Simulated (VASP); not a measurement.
Write the native input for VASP 6.6.1 that does the following.

| Item | Value |
| --- | --- |
| Task | single point |
| Functional | PBE |
| Potentials or basis | VASP PAW PBE potentials, release 64 (Ga_d, As, O) |
| Cutoff | 520 eV |
| k mesh | 7 × 5 × 1 |
| Occupations | gaussian, width 0.05 eV |
| Spin | collinear spin, ferromagnetic start |
| Starting moments | [0.0, 0.0, 0.0, 0.0, 0.0, 0.0, 2.0] μB |
| Dipole correction | yes |
| Further INCAR settings | ALGO = Normal; EDIFF = 1e-06; NBANDS = 43; NELMDL = -8 |

The structure of Ga3As3O lies in POSCAR:

```
Ga3As3O
1.0
    4.0629609251      0.0000000000      0.0000000000
    0.0000000000      5.7458944437      0.0000000000
    0.0000000000      0.0000000000     19.8924416078
Ga As O
3 3 1
Direct
    0.5000000000      0.5000000000      0.2010813996
    0.0000000000      0.0635976529      0.3146195102
    0.5000000000      0.4877931194      0.3796180525
    0.0000000000      0.2500000000      0.2010813996
    0.5000000000      0.8095618192      0.2945553866
    0.0000000000      0.2894088168      0.4218909761
    0.0000000000      0.9560754834      0.4091453989
```

These files were run (other wordings do the same):

INCAR

```
ALGO = Normal
DIPOL = 0.5 0.5 0.317
EDIFF = 1E-6
ENCUT = 520
GGA = PE
GGA_COMPAT = False
IDIPOL = 3
ISIF = 2
ISMEAR = 0
ISPIN = 2
LASPH = True
LCHARG = False
LDIPOL = True
LORBIT = 11
LREAL = False
LWAVE = False
MAGMOM = 0 0 0 0 0 0 2
NBANDS = 43
NELM = 200
NELMDL = -8
PREC = Accurate
SIGMA = 0.05
```

KPOINTS

```
k-points
0
Gamma
  7 5 1
```

Potentials or basis: VASP PAW PBE potentials, release 64 (Ga_d, As, O).

Command:

```console
$ cat potpaw_PBE.64/Ga_d/POTCAR potpaw_PBE.64/As/POTCAR potpaw_PBE.64/O/POTCAR > POTCAR
$ mpirun -np 1 vasp_std > vasp.out
```

It gave:

```yaml
Largest_force: 1.794 eV/Å
Band_gap_on_the_k_mesh: 0.11 eV (least direct gap 0.19 eV)
Net_moment: 0.00 μB per cell
Valence_electrons_inside_the_program's_atomic_spheres: Ga 11.52, 11.64, 11.54; As 2.74, 2.76, 2.73; O 4.89
```

Wall time 14 min on 1 thread of Intel(R) Xeon(R) 6975P-C (Granite Rapids), with other jobs on the host, peak memory 0.83 GiB.
